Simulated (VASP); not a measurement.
Input of a VASP 6.6.1 run:

Contents of INCAR:

```
SYSTEM = Mn
PREC     = Accurate       ! precision mode
ENCUT    = 520            ! plane-wave cutoff, eV
EDIFF    = 1E-7           ! SCF threshold, eV
ISMEAR   = -1             ! smearing method
SIGMA    = 0.1            ! smearing width, eV
LREAL    = .FALSE.        ! projectors in reciprocal space
LASPH    = .TRUE.         ! aspherical terms in the spheres
NELM     = 80             ! most SCF steps
ALGO     = Normal         ! electronic algorithm
ISIF     = 2              ! what is computed and relaxed
LWAVE    = .FALSE.        ! write WAVECAR
LCHARG   = .FALSE.        ! write CHGCAR
GGA      = RE             ! functional
NBANDS   = 12             ! bands
```

The input KPOINTS:

```
Automatic mesh
0
G
  15 15 15
  0 0 0
```

POSCAR

```
Mn
1.0
    2.2343954762      0.0000000000      0.0000000000
    0.0000000000      2.2343954762      0.0000000000
    0.0000000000      0.0000000000      2.2343954762
Mn
1
Direct
    0.0000000000      0.0000000000      0.0000000000
```

Potentials or basis: VASP PAW PBE potentials, release 64 (Mn_pv).

Run with:

```sh
$ cat potpaw_PBE.64/Mn_pv/POTCAR > POTCAR
$ mpirun -np 1 vasp_std > vasp.out
```

Task: Predict the pressure.

Result: 20.4 GPa.

Caveat: the PAW data sets were made with another functional, which shifts forces and pressure a little; the run has no spin polarisation. Spin polarisation is off, so any magnetic state and its effect on volume and gap are missing.

Timing: the revPBE single point behind this took 11 s (wall time) on one MPI rank of Intel Xeon Platinum 8488C (Sapphire Rapids). The host was shared, so the time is rough.
